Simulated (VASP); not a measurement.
A run of VASP 6.6.1 is set up as follows.

Contents of INCAR:

```
SYSTEM = Ge2Sb2Te
PREC = Accurate
ENCUT = 600
EDIFF = 1E-7
ISMEAR = 0
SIGMA = 0.1
LREAL = .False.
LASPH = .True.
NELM = 100
ALGO = Normal
ISIF = 3
LWAVE = .False.
LCHARG = .False.
GGA = PE
IBRION = 2
NSW = 90
EDIFFG = -0.04
```

The input KPOINTS:

```
Automatic mesh
0
Gamma
  4 4 4
  0 0 0
```

Contents of POSCAR:

```
Ge2Sb2Te
1.0
    0.0000000000      3.0619506300      6.7495969200
    3.0285772300      0.0000000000      6.7495969200
    3.0285772300      3.0619506300      0.0000000000
Ge Sb Te
2 2 1
Direct
    0.3612000000      0.3612000000      0.6388000000
    0.6388000000      0.6388000000      0.3612000000
    0.7500000000      0.7500000000      0.7500000000
    0.2500000000      0.2500000000      0.2500000000
    0.0000000000      0.0000000000      0.0000000000
```

Potentials or basis: VASP PAW PBE potentials, release 64 (Ge_d, Sb, Te).

The run is started by

```bash
$ cat potpaw_PBE.64/Ge_d/POTCAR potpaw_PBE.64/Sb/POTCAR potpaw_PBE.64/Te/POTCAR > POTCAR
$ mpirun -np 1 vasp_std > vasp.out
```

(1) Estimate the relaxed cell.

(2) What does it give for the relaxed volume?

(3) What does it give for the space group after relaxing (to 0.1 Å)?

(4) Predict the band gap on the k mesh.

Answers

(1) a = 8.174 Å, b = 8.175 Å, c = 4.195 Å, α = 75.11°, β = 75.16°, γ = 29.73°.

(2) 26.81 Å³/atom.

(3) I4/mmm (No. 139).

(4) zero (bands 22 and 23 overlap by 1.67 eV).

Caveat: the k points lie up to 0.39 Å⁻¹ apart in the final cell, too coarse for converged energies and pressures of a metal; spin-orbit coupling is left out, which moves the levels of the heavy elements.

The PBE cell relaxation behind this (5 atoms in its input) took 26 min (wall time) on one MPI rank of Intel Xeon 6975P-C (Granite Rapids). The host was shared with other jobs.
